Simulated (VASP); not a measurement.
Wanted: the native input for a VASP 6.6.1 run.

```yaml
Task: single point
Functional: r2SCAN
Potentials_or_basis: VASP PAW PBE potentials, release 64 (Mo_sv, S)
Cutoff: 550 eV
k_mesh: 3 × 3 × 1
Occupations: fermi-dirac, width 0.01 eV
Spin: no spin polarisation
Dipole_correction: no
Further_INCAR_settings: ALGO = Normal; EDIFF = 1e-06; NBANDS = 20
```

MoS2, a slab with vacuum:

```xyz
3
Lattice="3.1841 0.0000 0.0000 -1.5921 2.7575 0.0000 0.0000 0.0000 17.3346" Properties=species:S:1:pos:R:3 pbc="T T T"
Mo   -0.0074   -0.0064   -0.0010
S     0.0100    1.8400    1.5458
S     0.0121    1.8558   15.7918
```

These files were run (other wordings do the same):

POSCAR

```
MoS2
1.0
    3.1841260800      0.0000000000      0.0000000000
   -1.5920630400      2.7575340800      0.0000000000
    0.0000000000      0.0000000000     17.3345999500
Mo S
1 2
Direct
   -0.0034752478     -0.0023102071     -0.0000581025
    0.3367632950      0.6672555474      0.0891732871
    0.3403041842      0.6729918331      0.9110006295
```

INCAR.step1

```
ALGO = Normal
EDIFF = 1E-5
ENCUT = 550
GGA = PE
GGA_COMPAT = False
ISMEAR = -1
LASPH = True
LCHARG = False
LREAL = False
LWAVE = True
NBANDS = 20
NELM = 120
PREC = Accurate
SIGMA = 0.01
```

INCAR.step2

```
ALGO = Normal
EDIFF = 1E-6
ENCUT = 550
GGA_COMPAT = False
ISIF = 2
ISMEAR = -1
ISTART = 1
LASPH = True
LCHARG = False
LMIXTAU = True
LREAL = False
LWAVE = False
METAGGA = R2SCAN
NBANDS = 20
NELM = 120
PREC = Accurate
SIGMA = 0.01
```

KPOINTS

```
k-points
0
Gamma
  3 3 1
```

Potentials or basis: VASP PAW PBE potentials, release 64 (Mo_sv, S).

Run with:

```console
$ cat potpaw_PBE.64/Mo_sv/POTCAR potpaw_PBE.64/S/POTCAR > POTCAR
$ cp INCAR.step1 INCAR
$ mpirun -np 1 vasp_std > vasp.out
$ cp INCAR.step2 INCAR
$ mpirun -np 1 vasp_std > vasp.out
```

It gave:

| Property | Result |
| --- | --- |
| Largest force | 0.564 eV/Å |
| Band gap on the k mesh | 1.67 eV (least direct gap 1.74 eV) |

Caveat: the k points lie up to 0.76 Å⁻¹ apart; there is no dipole correction, which matters where the two faces differ; the PAW data sets were made with another functional, which shifts forces and pressure a little.

It took 100 s on 1 thread of Intel Xeon 8481C, with other jobs on the host, peak memory 0.29 GiB.
